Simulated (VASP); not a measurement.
# InP (F-43m) in VASP: a series of runs

Runs on InP. Level: PBEsol. Tasks: single point.

Everything below comes from runs of VASP 6.6.1. Logs are shortened: lines on timing, memory, paths and dates and some standing lists are left out, and cuts for length are marked.

### Step 1. The cell of the first run

It takes space group F-43m (No. 216, cubic). Conventional cell: a = 5.878 Å, b = 5.878 Å, c = 5.878 Å, α = 90.00°, β = 90.00°, γ = 90.00°. Within 3.4 Å of In (site symmetry -43m) lie 4 P at 2.55 Å. P (site symmetry -43m) has 4 In at 2.55 Å within 3.4 Å.

### Step 2. Single point, PBEsol

The input, INCAR:

```
  PREC = Accurate
  ENCUT = 500
  EDIFF = 1E-6
  ISMEAR = 0
  SIGMA = 0.02
  LREAL = False
  LASPH = True
  NELM = 120
  ALGO = Normal
  ISIF = 2
  LWAVE = False
  LCHARG = False
  GGA = PS
  NBANDS = 16
  GGA_COMPAT = False
```

The input, KPOINTS:

```
Automatic mesh
0
Gamma
  10 10 10
```

The input, POSCAR:

```
InP
1.0
    0.0000000000      2.9390738597      2.9390738597
    2.9390738597      0.0000000000      2.9390738597
    2.9390738597      2.9390738597      0.0000000000
In P
1 1
Direct
    0.0000000000      0.0000000000      0.0000000000
    0.2500000000      0.2500000000      0.2500000000
```

Potentials or basis: VASP PAW PBE potentials, release 64 (In_d, P).

Command:

```
$ cat potpaw_PBE.64/In_d/POTCAR potpaw_PBE.64/P/POTCAR > POTCAR
$ mpirun -np 1 vasp_std > vasp.out
```

OUTCAR:

```text
PREC = Accurate
   ENCUT = 500
   EDIFF = 1E-6
   ISMEAR = 0
   LREAL = False
   LASPH = True
   NELM = 120
   ISIF = 2
   GGA = PS

 ion  position               nearest neighbor table
   1  0.000  0.000  0.000-   2 2.55   2 2.55   2 2.55   2 2.55
   2  0.250  0.250  0.250-   1 2.55   1 2.55   1 2.55   1 2.55

  LATTYP: Found a face centered cubic cell.
 ALAT       =     5.8781477194

  Lattice vectors:

 A1 = (   0.0000000000,   2.9390738597,   2.9390738597)
 A2 = (   2.9390738597,   0.0000000000,   2.9390738597)
 A3 = (   2.9390738597,   2.9390738597,   0.0000000000)

Analysis of symmetry for initial positions (statically):
=====================================================================
 Subroutine PRICEL returns:
 Original cell was already a primitive cell.

 Routine SETGRP: Setting up the symmetry group for a
 face centered cubic supercell.

 Subroutine GETGRP returns: Found 24 space group operations
 (whereof 24 operations were pure point group operations)
 out of a pool of 48 trial point group operations.

The static configuration has the point symmetry T_d .

Analysis of symmetry for dynamics (positions and initial velocities):
=====================================================================
 Subroutine PRICEL returns:
 Original cell was already a primitive cell.

 Routine SETGRP: Setting up the symmetry group for a
 face centered cubic supercell.

 Subroutine GETGRP returns: Found 24 space group operations
 (whereof 24 operations were pure point group operations)
 out of a pool of 48 trial point group operations.

The dynamic configuration has the point symmetry T_d .

 Subroutine INISYM returns: Found 24 space group operations
 (whereof 24 operations are pure point group operations),
 and found     1 'primitive' translations

----------------------------------------------------------------------------------------

                                     Primitive cell

  volume of cell :      50.7764

  direct lattice vectors                    reciprocal lattice vectors
     0.000000000  2.939073860  2.939073860    -0.170121618  0.170121618  0.170121618
     2.939073860  0.000000000  2.939073860     0.170121618 -0.170121618  0.170121618
     2.939073860  2.939073860  0.000000000     0.170121618  0.170121618 -0.170121618

  length of vectors
     4.156478113  4.156478113  4.156478113     0.294659286  0.294659286  0.294659286

  position of ions in fractional coordinates (direct lattice)
     0.000000000  0.000000000  0.000000000
     0.250000000  0.250000000  0.250000000

  ion indices of the primitive-cell ions
   primitive index   ion index
                 1           1
                 2           2

----------------------------------------------------------------------------------------

 KPOINTS: Automatic mesh

Automatic generation of k-mesh.
 Grid dimensions read from file:
 generate k-points for:   10   10   10

 Generating k-lattice:

  Cartesian coordinates                     Fractional coordinates (reciprocal lattice)
    -0.017012162  0.017012162  0.017012162     0.100000000  0.000000000  0.000000000
     0.017012162 -0.017012162  0.017012162     0.000000000  0.100000000  0.000000000
     0.017012162  0.017012162 -0.017012162     0.000000000  0.000000000  0.100000000

  Length of vectors
     0.029465929  0.029465929  0.029465929

  Shift w.r.t. Gamma in fractional coordinates (k-lattice)
     0.000000000  0.000000000  0.000000000

 Subroutine IBZKPT returns following result:
 ===========================================

 Found     47 irreducible k-points:

 Following reciprocal coordinates:
            Coordinates               Weight
  0.000000  0.000000  0.000000      1.000000
  0.100000  0.000000  0.000000      8.000000
  0.200000  0.000000  0.000000      8.000000
  0.300000  0.000000  0.000000      8.000000
  0.400000  0.000000  0.000000      8.000000
  0.500000  0.000000  0.000000      4.000000
[... 16 lines left out ...]
  0.300000  0.300000  0.000000      6.000000
  0.400000  0.300000  0.000000     24.000000
 [... further k-points ...]
   k-points           NKPTS =     47   k-points in BZ     NKDIM =     47   number of bands    NBANDS=     16
   number of dos      NEDOS =    301   number of ions     NIONS =      2
   total plane-waves  NPLWV =  27000
   dimension x,y,z NGX =    30 NGY =   30 NGZ =   30
   dimension x,y,z NGXF=    60 NGYF=   60 NGZF=   60
   ions per type =               1   1
   NGX,Y,Z   is equivalent  to a cutoff of  12.00, 12.00, 12.00 a.u.
   NGXF,Y,Z  is equivalent  to a cutoff of  24.00, 24.00, 24.00 a.u.
 SYSTEM =  unknown system
   PREC   = accura    normal or accurate (medium, high low for compatibility)
   ISTART =      0    job   : 0-new  1-cont  2-samecut
   ICHARG =      2    charge: 1-file 2-atom 10-const
   ISPIN  =      1    spin polarized calculation?
   LNONCOLLINEAR =      F non collinear calculations
   LSORBIT =      F    spin-orbit coupling
   LASPH  =      T    aspherical Exc in radial PAW
   ENCUT  =  500.0 eV  36.75 Ry    6.06 a.u.   7.58  7.58  7.58*2*pi/ulx,y,z
   NELM   =    120;   NELMIN=  2; NELMDL= -5     # of ELM steps
   EDIFF  = 0.1E-05   stopping-criterion for ELM
   LREAL  =      F    real-space projection
[... 7 lines left out ...]
   TEBEG  =    0.0;   TEEND  =   0.0 temperature during run
   PSTRESS=    0.0 pullay stress
   NELECT =      18.0000    total number of electrons
   NUPDOWN=      -1.0000    fix difference up-down
   EMIN   =  10.00;   EMAX   =-10.00  energy-range for DOS
   EFERMI =   0.00;   METHOD = LEGACY
   ISMEAR =     0;   SIGMA  =   0.02  broadening in eV -4-tet -1-fermi 0-gaus
   EFERMI_NEDOS =   21; number of points for ismear=-14 and -15
   IALGO  =     38    algorithm
   IMIX   =      4    mixing-type and parameters
     AMIX     =   0.40;   BMIX     =  1.00
     AMIX_MAG =   1.60;   BMIX_MAG =  1.00
  volume/ion in A,a.u.               =      25.39       171.33
  Fermi-wavevector in a.u.,A,eV,Ry     =   1.158631  2.189495 18.264814  1.342426
  Thomas-Fermi vector in A             =   2.295231
   LORBIT       =      0    0 simple, 1 ext, 2 COOP (PROOUT), +10 PAW based schemes
   GGA     = PS    functional components
   LHFCALC =     F    Hartree Fock is set to
   AEXX    =    0.0000 exact exchange contribution
   IVDW    =     0    specifies the selected vdW correction
   LEPSILON=     F    determine dielectric tensor
   LRPA    =     F    only Hartree local field effects (RPA)
 non-spin polarized calculation
 Gauss-broadening in eV      SIGMA  =   0.02
  energy-cutoff  :      500.00
  volume of cell :       50.78
 maximum number of plane-waves:      1308
   NGX = 15   NGY = 15   NGZ = 15

 number of electron      18.0000005 magnetization

 Free energy of the ion-electron system (eV)
  ---------------------------------------------------
  ext. energy  EPLUGINS =         0.00000000
  ---------------------------------------------------
  free energy    TOTEN  =        -9.15667665 eV

  energy without entropy =       -9.15667665  energy(sigma->0) =       -9.15667665

 E-fermi :   5.1005     XC(G=0):  -9.4410

 val. band max:        4.9950069655   @ k =   0.0000   0.0000   0.0000
 cond. band min:       5.5632355126   @ k =   0.0000   0.0000   0.0000
 fundamental gap:      0.5682285471
 Fermi energy:         5.1005280320

 k-point     1 :       0.0000    0.0000    0.0000
  band No.  band energies     occupation
      1      -9.1352      2.00000
      2      -9.1352      2.00000
      3      -9.1352      2.00000
      4      -8.9849      2.00000
      5      -8.9849      2.00000
      6      -6.4927      2.00000
[... 8 lines left out ...]
     15      14.4113      0.00000
     16      14.4113      0.00000

 k-point     2 :       0.1000    0.0000    0.0000
  band No.  band energies     occupation
      1      -9.1475      2.00000
      2      -9.1304      2.00000
      3      -9.1304      2.00000
      4      -8.9849      2.00000
      5      -8.9849      2.00000
      6      -6.3784      2.00000
[... 8 lines left out ...]
     15      13.8967      0.00000
     16      13.8967      0.00000

 k-point     3 :       0.2000    0.0000    0.0000
  band No.  band energies     occupation
      1      -9.1785      2.00000
      2      -9.1186      2.00000
      3      -9.1186      2.00000
      4      -8.9839      2.00000
      5      -8.9839      2.00000
      6      -6.0495      2.00000
[... 8 lines left out ...]
     15      13.4675      0.00000
     16      14.1559      0.00000

 k-point     4 :       0.3000    0.0000    0.0000
  band No.  band energies     occupation
      1      -9.2147      2.00000
      2      -9.1065      2.00000
      3      -9.1065      2.00000
      4      -8.9800      2.00000
      5      -8.9800      2.00000
      6      -5.5568      2.00000
[... 8 lines left out ...]
     15      13.7564      0.00000
     16      13.7564      0.00000

 k-point     5 :       0.4000    0.0000    0.0000
  band No.  band energies     occupation
      1      -9.2427      2.00000
      2      -9.0991      2.00000
      3      -9.0991      2.00000
      4      -8.9744      2.00000
      5      -8.9744      2.00000
      6      -5.0306      2.00000
[... 8 lines left out ...]
     15      14.7251      0.00000
     16      14.7251      0.00000

 k-point     6 :       0.5000    0.0000    0.0000
  band No.  band energies     occupation
      1      -9.2531      2.00000
      2      -9.0969      2.00000
      3      -9.0969      2.00000
      4      -8.9716      2.00000
      5      -8.9716      2.00000
      6      -4.7716      2.00000
[... 8 lines left out ...]
     15      15.5843      0.00000
     16      15.5843      0.00000
[... 267 lines left out ...]
 k-point    21 :      -0.3000    0.2000    0.0000
  band No.  band energies     occupation
      1      -9.2479      2.00000
      2      -9.0909      2.00000
      3      -9.0840      2.00000
      4      -8.9846      2.00000
      5      -8.9792      2.00000
      6      -4.8908      2.00000
[... 8 lines left out ...]
     15      15.1286      0.00000
     16      16.3202      0.00000

 k-point    22 :      -0.2000    0.2000    0.0000
  band No.  band energies     occupation
      1      -9.2249      2.00000
      2      -9.0985      2.00000
      3      -9.0970      2.00000
      4      -8.9897      2.00000
      5      -8.9768      2.00000
      6      -5.3902      2.00000
[... 8 lines left out ...]
     15      15.1466      0.00000
     16      16.1557      0.00000

 k-point    23 :       0.3000    0.3000    0.0000
  band No.  band energies     occupation
      1      -9.2631      2.00000
      2      -9.0688      2.00000
      3      -9.0688      2.00000
      4      -9.0164      2.00000
      5      -8.9622      2.00000
      6      -5.2453      2.00000
[... 8 lines left out ...]
     15      15.1625      0.00000
     16      17.7010      0.00000

 k-point    24 :       0.4000    0.3000    0.0000
  band No.  band energies     occupation
      1      -9.2825      2.00000
      2      -9.0598      2.00000
      3      -9.0564      2.00000
      4      -9.0199      2.00000
      5      -8.9586      2.00000
      6      -4.8266      2.00000
[... 8 lines left out ...]
     15      15.5834      0.00000
     16      17.5818      0.00000

 [... further k-points ...]
[... 5 lines left out ...]
  --------------------------------------------------------------------------------------
  -------------------------------------------------------------------------------------
  Total       -0.0020457     -0.0020457     -0.0020457      0.0000000      0.0000000     -0.0000000
  in kB       -0.0645493     -0.0645493     -0.0645493      0.0000000      0.0000000     -0.0000000
  external PRESSURE =      -0.0645493 kB  Pullay stress =       0.0000000 kB

 VOLUME and BASIS-vectors are now :
 -----------------------------------------------------------------------------
  energy-cutoff  :      500.00
  volume of cell :       50.78
      direct lattice vectors                 reciprocal lattice vectors
     0.000000000  2.939073860  2.939073860    -0.170121618  0.170121618  0.170121618
     2.939073860  0.000000000  2.939073860     0.170121618 -0.170121618  0.170121618
     2.939073860  2.939073860  0.000000000     0.170121618  0.170121618 -0.170121618

 POSITION                                       TOTAL-FORCE (eV/Angst)
 -----------------------------------------------------------------------------------
      0.00000      0.00000      0.00000         0.000000     -0.000000     -0.000000
      1.46954      1.46954      1.46954        -0.000000      0.000000      0.000000
 -----------------------------------------------------------------------------------
    total drift:                                0.000000      0.000000     -0.000000

  FREE ENERGIE OF THE ION-ELECTRON SYSTEM (eV)
  ---------------------------------------------------
  free  energy   TOTEN  =        -9.1566766498 eV

  energy  without entropy=       -9.1566766498  energy(sigma->0) =       -9.15667665
```

Run time: 39 s. Hardware: 1 thread of Intel Xeon Platinum 8259CL at 2.50GHz (Skylake/Cascade Lake), shared host; peak memory 0.18 GiB.

What came out:

```yaml
Free_energy: -9.1567 eV
Pressure: 0.0 GPa
Band_gap_on_the_k_mesh: 0.57 eV
```

Caveat: semilocal functionals underestimate gaps, and a narrow one can read as zero; the PAW data sets were made with another functional, which shifts forces and pressure a little; spin-orbit coupling is left out, which moves the levels of the heavy elements.

### Step 3. Single point, PBEsol

The input, INCAR:

```
PREC = Accurate ; ENCUT = 500
EDIFF = 1E-6 ; ISMEAR = 0
SIGMA = 0.01 ; LREAL = False
LASPH = True ; NELM = 120
ALGO = Normal ; ISIF = 2
LWAVE = False ; LCHARG = True
GGA = PS ; LELF = True
LVHAR = True ; NBANDS = 16
GGA_COMPAT = False
```

The input, KPOINTS:

```
regular mesh
0
Gamma
  10 10 10
```

POSCAR is that of step 2.

Potentials or basis: VASP PAW PBE potentials, release 64 (In_d, P).

Command:

```
$ cat potpaw_PBE.64/In_d/POTCAR potpaw_PBE.64/P/POTCAR > POTCAR
$ mpirun -np 1 vasp_std > vasp.out
```

Wall time 41 s (1 thread of Intel Xeon Platinum 8259CL at 2.50GHz (Skylake/Cascade Lake), shared host); peak memory 0.19 GiB.

Results (log left out):

```
Free energy            : -9.1567 eV
Pressure               : 0.0 GPa
Band gap on the k mesh : 0.57 eV
```

Levels at points of the mesh, in eV from the valence-band top:
| k point | band 7 | band 8 | band 9 | band 10 | band 11 | band 12 |
| --- | --- | --- | --- | --- | --- | --- |
| (0.00, 0.00, 0.00) | 0.00 | 0.00 | 0.00 | 0.57 | 4.02 | 4.02 |
| (0.50, 0.00, 0.00) | -5.75 | -0.97 | -0.97 | 1.38 | 4.74 | 4.74 |
| (0.50, 0.50, 0.00) | -5.78 | -2.32 | -2.32 | 1.65 | 2.17 | 9.04 |

Caveat: semilocal functionals underestimate gaps, and a narrow one can read as zero; the PAW data sets were made with another functional, which shifts forces and pressure a little; spin-orbit coupling is left out, which moves the levels of the heavy elements.

### Step 4. Single point, PBEsol

The input, INCAR:

```
SYSTEM = InP
ALGO = Normal ; EDIFF = 1E-6
ENCUT = 500 ; GGA = PS
GGA_COMPAT = .FALSE. ; ISIF = 2
ISMEAR = 0 ; LASPH = .TRUE.
LCHARG = .TRUE. ; LELF = .TRUE.
LREAL = .FALSE. ; LVHAR = .TRUE.
LWAVE = .FALSE. ; NBANDS = 16
NELM = 120 ; PREC = Accurate
SIGMA = 0.01
```

The input, KPOINTS:

```
k-points
0
G
  10 10 10
  0 0 0
```

POSCAR is that of step 3.

Command:

```
$ cat potpaw_PBE.64/In_d/POTCAR potpaw_PBE.64/P/POTCAR > POTCAR
$ mpirun -np 1 vasp_std > vasp.out
```

It took 40 s on 1 thread of Intel Xeon Platinum 8259CL at 2.50GHz (Skylake/Cascade Lake), shared host; peak memory 0.19 GiB.

It converged, with:

```
Free energy            : -9.1567 eV
Pressure               : 0.0 GPa
Band gap on the k mesh : 0.57 eV
```

Levels at points of the mesh, in eV from the valence-band top:
```csv
k point,band 7,band 8,band 9,band 10,band 11,band 12
"(0.00, 0.00, 0.00)",0.00,0.00,0.00,0.57,4.02,4.02
"(0.50, 0.00, 0.00)",-5.75,-0.97,-0.97,1.38,4.74,4.74
"(0.50, 0.50, 0.00)",-5.78,-2.32,-2.32,1.65,2.17,9.04
```

Caveat: semilocal functionals underestimate gaps, and a narrow one can read as zero; the PAW data sets were made with another functional, which shifts forces and pressure a little; spin-orbit coupling is left out, which moves the levels of the heavy elements.
